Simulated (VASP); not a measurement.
# SiGe3 (Imm2) in VASP: single point with r2SCAN

Aim: the single point of SiGe3 with r2SCAN.

All numbers are computed with VASP 6.6.1; they aren't measurements. Logs are shortened: lines on timing, memory, paths and dates and some standing lists are left out, and cuts for length are marked.

## (1) The cell of the first run

It takes space group Imm2 (No. 44, orthorhombic). Conventional cell: a = 2.847 Å, b = 10.007 Å, c = 4.984 Å, α = 90.00°, β = 90.00°, γ = 90.00°. Within 3.7 Å of Ge (site symmetry m) lie 4 Si at 2.75 to 3.65 Å and 10 Ge at 2.85 to 3.44 Å. Ge (site symmetry mm2) has 10 Ge at 2.85 to 3.44 Å and 4 Si at 2.87 Å within 3.8 Å. Si (site symmetry mm2) has 12 Ge at 2.75 to 3.65 Å and 2 Si at 2.85 Å within 3.7 Å.

## (2) Single point, r2SCAN

POSCAR

```
SiGe3
1.0
   -1.4237096036      2.4659373686      0.0000000000
   -4.3164014429     -2.4920755350      0.0000000000
    2.8700555232      0.0130690832      5.0033268409
Ge Si
3 1
Direct
    0.6396268650      0.8907757965      0.2792537300
    0.1103731350      0.3615220665      0.2207462700
    0.8750000000      0.6243700467      0.7500000000
    0.3750000000      0.1233320902      0.7500000000
```

INCAR.step1

```
PREC     = Accurate       # precision mode
ENCUT    = 550            # plane-wave cutoff, eV
ISMEAR   = 0              # smearing method
SIGMA    = 0.1            # smearing width, eV
LREAL    = False          # projectors in reciprocal space
LASPH    = True           # aspherical terms in the spheres
NELM     = 120            # most SCF steps
NBANDS   = 31             # bands
GGA      = PE             # functional
ALGO     = Normal         # electronic algorithm
EDIFF    = 1E-5           # SCF threshold, eV
LWAVE    = True           # write WAVECAR
LCHARG   = False          # write CHGCAR
GGA_COMPAT= False
```

INCAR.step2

```
PREC     = Accurate       # precision mode
ENCUT    = 550            # plane-wave cutoff, eV
EDIFF    = 1E-6           # SCF threshold, eV
ISMEAR   = 0              # smearing method
SIGMA    = 0.1            # smearing width, eV
LREAL    = False          # projectors in reciprocal space
LASPH    = True           # aspherical terms in the spheres
NELM     = 120            # most SCF steps
ALGO     = Normal         # electronic algorithm
ISIF     = 2              # what is computed and relaxed
LWAVE    = False          # write WAVECAR
LCHARG   = False          # write CHGCAR
METAGGA  = R2SCAN         # meta-GGA
LMIXTAU  = True         
NBANDS   = 31             # bands
ISTART   = 1            
GGA_COMPAT= False
```

KPOINTS

```
Automatic mesh
0
Gamma
  8 8 8
```

Potentials or basis: VASP PAW PBE potentials, release 64 (Ge_d, Si).

Run with:

```bash
> cat potpaw_PBE.64/Ge_d/POTCAR potpaw_PBE.64/Si/POTCAR > POTCAR
> cp INCAR.step1 INCAR
> mpirun -np 1 vasp_std > vasp.out
> cp INCAR.step2 INCAR
> mpirun -np 1 vasp_std > vasp.out
```

OUTCAR:

```text
PREC = Accurate
   ENCUT = 550
   EDIFF = 1E-6
   ISMEAR = 0
   LREAL = False
   LASPH = True
   NELM = 120
   ISIF = 2
   METAGGA = R2SCAN
   ISTART = 1

 ion  position               nearest neighbor table
   1  0.640  0.891  0.279-   4 2.75   4 2.75   2 2.88   2 2.88   2 2.88   2 2.88
   2  0.110  0.362  0.221-   4 2.75   4 2.75   1 2.88   1 2.88   1 2.88   1 2.88
   3  0.875  0.624  0.750-   4 2.87   4 2.87   4 2.87   4 2.87
   4  0.375  0.123  0.750-   1 2.75   2 2.75   1 2.75   2 2.75   3 2.87   3 2.87   3 2.87   3 2.87

  LATTYP: Found a body centered orthorhombic cell.
 ALAT       =     2.8474192071
 B/A-ratio  =     1.7504100055
 C/A-ratio  =     3.5142888889

  Lattice vectors:

 A1 = (  -2.8700555232,  -0.0130690832,  -5.0033268409)
 A2 = (   2.8700555233,   0.0130690832,  -5.0033268409)
 A3 = (  -1.4463459197,  -2.4790064518,   5.0033268409)

Analysis of symmetry for initial positions (statically):
=====================================================================
 Subroutine PRICEL returns:
 Original cell was already a primitive cell.

 Routine SETGRP: Setting up the symmetry group for a
 body centered orthorhombic supercell.

 Subroutine GETGRP returns: Found  4 space group operations
 (whereof  2 operations were pure point group operations)
 out of a pool of  8 trial point group operations.

The static configuration has the point symmetry C_1h.
 The point group associated with its full space group is C_2v.

Analysis of symmetry for dynamics (positions and initial velocities):
=====================================================================
 Subroutine PRICEL returns:
 Original cell was already a primitive cell.

 Routine SETGRP: Setting up the symmetry group for a
 body centered orthorhombic supercell.

 Subroutine GETGRP returns: Found  4 space group operations
 (whereof  2 operations were pure point group operations)
 out of a pool of  8 trial point group operations.

The dynamic configuration has the point symmetry C_1h.
 The point group associated with its full space group is C_2v.

 Subroutine INISYM returns: Found  4 space group operations
 (whereof  2 operations are pure point group operations),
 and found     1 'primitive' translations

----------------------------------------------------------------------------------------

                                     Primitive cell

  volume of cell :      71.0071

  direct lattice vectors                    reciprocal lattice vectors
    -1.423709604  2.465937369  0.000000000    -0.175597607  0.304143978  0.099933507
    -4.316401443 -2.492075535  0.000000000    -0.173755850 -0.100317987  0.099933507
     2.870055523  0.013069083  5.003326841     0.000000000  0.000000000  0.199867015

  length of vectors
     2.847419207  4.984151070  5.768073247     0.365136666  0.224146157  0.199867015

  position of ions in fractional coordinates (direct lattice)
     0.639626865  0.890775797  0.279253730
     0.110373135  0.361522067  0.220746270
     0.875000000  0.624370047  0.750000000
     0.375000000  0.123332090  0.750000000

  ion indices of the primitive-cell ions
   primitive index   ion index
                 1           1
                 2           2
                 3           3
                 4           4

----------------------------------------------------------------------------------------

 KPOINTS: Automatic mesh

Automatic generation of k-mesh.
 Grid dimensions read from file:
 generate k-points for:    8    8    8

 Generating k-lattice:

  Cartesian coordinates                     Fractional coordinates (reciprocal lattice)
    -0.021949701  0.038017997  0.012491688     0.125000000  0.000000000  0.000000000
    -0.021719481 -0.012539748  0.012491688     0.000000000  0.125000000 -0.000000000
     0.000000000  0.000000000  0.024983377     0.000000000  0.000000000  0.125000000

  Length of vectors
     0.045642083  0.028018270  0.024983377

  Shift w.r.t. Gamma in fractional coordinates (k-lattice)
     0.000000000  0.000000000  0.000000000

 Subroutine IBZKPT returns following result:
 ===========================================

 Found     95 irreducible k-points:

 Following reciprocal coordinates:
            Coordinates               Weight
  0.000000  0.000000  0.000000      1.000000
  0.125000 -0.000000 -0.000000      4.000000
  0.250000 -0.000000 -0.000000      4.000000
  0.375000  0.000000 -0.000000      4.000000
  0.500000 -0.000000 -0.000000      2.000000
 -0.000000  0.125000 -0.000000      4.000000
[... 16 lines left out ...]
  0.125000  0.375000 -0.000000      8.000000
  0.250000  0.375000 -0.000000      8.000000
 [... further k-points ...]
   k-points           NKPTS =     95   k-points in BZ     NKDIM =     95   number of bands    NBANDS=     31
   number of dos      NEDOS =    301   number of ions     NIONS =      4
   total plane-waves  NPLWV =  46080
   dimension x,y,z NGX =    24 NGY =   40 NGZ =   48
   dimension x,y,z NGXF=    48 NGYF=   80 NGZF=   96
   ions per type =               3   1
   NGX,Y,Z   is equivalent  to a cutoff of  14.01, 13.34, 13.83 a.u.
   NGXF,Y,Z  is equivalent  to a cutoff of  28.02, 26.68, 27.67 a.u.
 SYSTEM =  unknown system
   PREC   = accura    normal or accurate (medium, high low for compatibility)
   ISTART =      1    job   : 0-new  1-cont  2-samecut
   ICHARG =      0    charge: 1-file 2-atom 10-const
   ISPIN  =      1    spin polarized calculation?
   LNONCOLLINEAR =      F non collinear calculations
   LSORBIT =      F    spin-orbit coupling
   LASPH  =      T    aspherical Exc in radial PAW
   ENCUT  =  550.0 eV  40.42 Ry    6.36 a.u.   5.44  9.53 11.03*2*pi/ulx,y,z
   NELM   =    120;   NELMIN=  2; NELMDL=  0     # of ELM steps
   EDIFF  = 0.1E-05   stopping-criterion for ELM
   LREAL  =      F    real-space projection
   EDIFFG = 0.1E-04   stopping-criterion for IOM
   NSW    =      0    number of steps for IOM
   IBRION =     -1    ionic relax: 0-MD 1-quasi-New 2-CG
   NFREE  =      0    steps in history (QN), initial steepest desc. (CG)
   ISIF   =      2    stress and relaxation
   ISYM   =      2    0-nonsym 1-usesym 2-fastsym
   POTIM  = 0.5000    time-step for ionic-motion
   TEBEG  =    0.0;   TEEND  =   0.0 temperature during run
   PSTRESS=    0.0 pullay stress
   NELECT =      46.0000    total number of electrons
   NUPDOWN=      -1.0000    fix difference up-down
   EMIN   =  10.00;   EMAX   =-10.00  energy-range for DOS
   EFERMI =   0.00;   METHOD = LEGACY
   ISMEAR =     0;   SIGMA  =   0.10  broadening in eV -4-tet -1-fermi 0-gaus
   EFERMI_NEDOS =   21; number of points for ismear=-14 and -15
   IALGO  =     38    algorithm
   IMIX   =      4    mixing-type and parameters
     AMIX     =   0.40;   BMIX     =  1.00
     AMIX_MAG =   1.60;   BMIX_MAG =  1.00
  volume/ion in A,a.u.               =      17.75       119.79
  Fermi-wavevector in a.u.,A,eV,Ry     =   1.416534  2.676861 27.301016  2.006568
  Thomas-Fermi vector in A             =   2.537858
   LORBIT       =      0    0 simple, 1 ext, 2 COOP (PROOUT), +10 PAW based schemes
   METAGGA = R2SCAN    functional components
   LHFCALC =     F    Hartree Fock is set to
   AEXX    =    0.0000 exact exchange contribution
   IVDW    =     0    specifies the selected vdW correction
   LEPSILON=     F    determine dielectric tensor
   LRPA    =     F    only Hartree local field effects (RPA)
 non-spin polarized calculation
 Gauss-broadening in eV      SIGMA  =   0.10
  energy-cutoff  :      550.00
  volume of cell :       71.01
 maximum number of plane-waves:      2106
 NGX is ok and might be reduce to    24
   NGX = 11   NGY = 19   NGZ = 23

 number of electron      45.9999996 magnetization

 Free energy of the ion-electron system (eV)
  ---------------------------------------------------
  ext. energy  EPLUGINS =         0.00000000
  ---------------------------------------------------
  free energy    TOTEN  =       -47.92806911 eV

  energy without entropy =      -47.92224029  energy(sigma->0) =      -47.92515470

 E-fermi :   7.4305     XC(G=0): -12.3386

 val. band max:        7.4041627011   @ k =   0.5000   0.1250   0.0000
 cond. band min:       7.4306443140   @ k =   0.3750   0.2500   0.0000
 fundamental gap:      0.0264816128
 Fermi energy:         7.4304884508

 k-point     1 :       0.0000    0.0000    0.0000
  band No.  band energies     occupation
      1     -18.1617      2.00000
      2     -18.1494      2.00000
      3     -18.1143      2.00000
      4     -18.1080      2.00000
      5     -18.0925      2.00000
      6     -18.0709      2.00000
[... 23 lines left out ...]
     30      15.8770      0.00000
     31      16.2115      0.00000

 k-point     2 :       0.1250   -0.0000   -0.0000
  band No.  band energies     occupation
      1     -18.1396      2.00000
      2     -18.1280      2.00000
      3     -18.1037      2.00000
      4     -18.0982      2.00000
      5     -18.0932      2.00000
      6     -18.0717      2.00000
[... 23 lines left out ...]
     30      15.7431      0.00000
     31      16.2089      0.00000

 k-point     3 :       0.2500   -0.0000   -0.0000
  band No.  band energies     occupation
      1     -18.1076      2.00000
      2     -18.1014      2.00000
      3     -18.0983      2.00000
      4     -18.0845      2.00000
      5     -18.0734      2.00000
      6     -18.0687      2.00000
[... 23 lines left out ...]
     30      14.5026      0.00000
     31      15.0431      0.00000

 k-point     4 :       0.3750    0.0000   -0.0000
  band No.  band energies     occupation
      1     -18.1195      2.00000
      2     -18.1105      2.00000
      3     -18.1038      2.00000
      4     -18.0823      2.00000
      5     -18.0782      2.00000
      6     -18.0704      2.00000
[... 635 lines left out ...]
     30      14.7216      0.00000
     31      15.6556      0.00000

 k-point    23 :       0.1250    0.3750   -0.0000
  band No.  band energies     occupation
      1     -18.1368      2.00000
      2     -18.1206      2.00000
      3     -18.1110      2.00000
      4     -18.0973      2.00000
      5     -18.0813      2.00000
      6     -18.0723      2.00000
[... 23 lines left out ...]
     30      14.1581      0.00000
     31      14.9601      0.00000

 k-point    24 :       0.2500    0.3750   -0.0000
  band No.  band energies     occupation
      1     -18.1255      2.00000
      2     -18.1130      2.00000
      3     -18.0967      2.00000
      4     -18.0891      2.00000
      5     -18.0742      2.00000
      6     -18.0699      2.00000
[... 23 lines left out ...]
     30      13.4611      0.00000
     31      13.8980      0.00000

 [... further k-points ...]

------------------------ aborting loop because EDIFF is reached ----------------------------------------

  FORCE on cell =-STRESS in cart. coord.  units (eV):
  Direction    XX          YY          ZZ          XY          YZ          ZX
  --------------------------------------------------------------------------------------
  -------------------------------------------------------------------------------------
  Total       -0.0661157     -0.0791123      0.1230147      0.0112554      0.0000000     -0.0000000
  in kB       -1.4918098     -1.7850612      2.7756580      0.2539631      0.0000000     -0.0000000
  external PRESSURE =      -0.1670710 kB  Pullay stress =       0.0000000 kB

 VOLUME and BASIS-vectors are now :
 -----------------------------------------------------------------------------
  energy-cutoff  :      550.00
  volume of cell :       71.01
      direct lattice vectors                 reciprocal lattice vectors
    -1.423709604  2.465937369  0.000000000    -0.175597607  0.304143978  0.099933507
    -4.316401443 -2.492075535  0.000000000    -0.173755850 -0.100317987  0.099933507
     2.870055523  0.013069083  5.003326841     0.000000000  0.000000000  0.199867015

 POSITION                                       TOTAL-FORCE (eV/Angst)
 -----------------------------------------------------------------------------------
     -3.95412     -0.63895      1.39720         0.002524      0.001457     -0.021842
     -1.08406     -0.62588      1.10447         0.002524      0.001457      0.021842
     -1.78824      0.61152      3.75250         0.000798      0.000461      0.000000
      1.08630      0.62718      3.75250        -0.005846     -0.003375      0.000000
 -----------------------------------------------------------------------------------
    total drift:                                0.000291      0.000245     -0.000117

  FREE ENERGIE OF THE ION-ELECTRON SYSTEM (eV)
  ---------------------------------------------------
  free  energy   TOTEN  =       -47.9280691112 eV

  energy  without entropy=      -47.9222402855  energy(sigma->0) =      -47.92515470
```

Wall time 23 min (1 thread of Oxide Virtual Turin-like, shared host); peak memory 0.3 GiB.

Results:

* Free energy: -47.9281 eV
* Pressure: 0.0 GPa
* Largest force: 0.022 eV/Å
* Band gap on the k mesh: zero (bands 23 and 24 overlap by 6.13 eV)

Forces on the atoms (eV/Å):
```
Ge   0.003  0.001 -0.022
Ge   0.003  0.001  0.022
Ge   0.001  0.000  0.000
Si  -0.006 -0.003  0.000
```

Caveat: the PAW data sets were made with another functional, which shifts forces and pressure a little.

The gap in the log of VASP goes by the Fermi energy; the results here count the filled bands.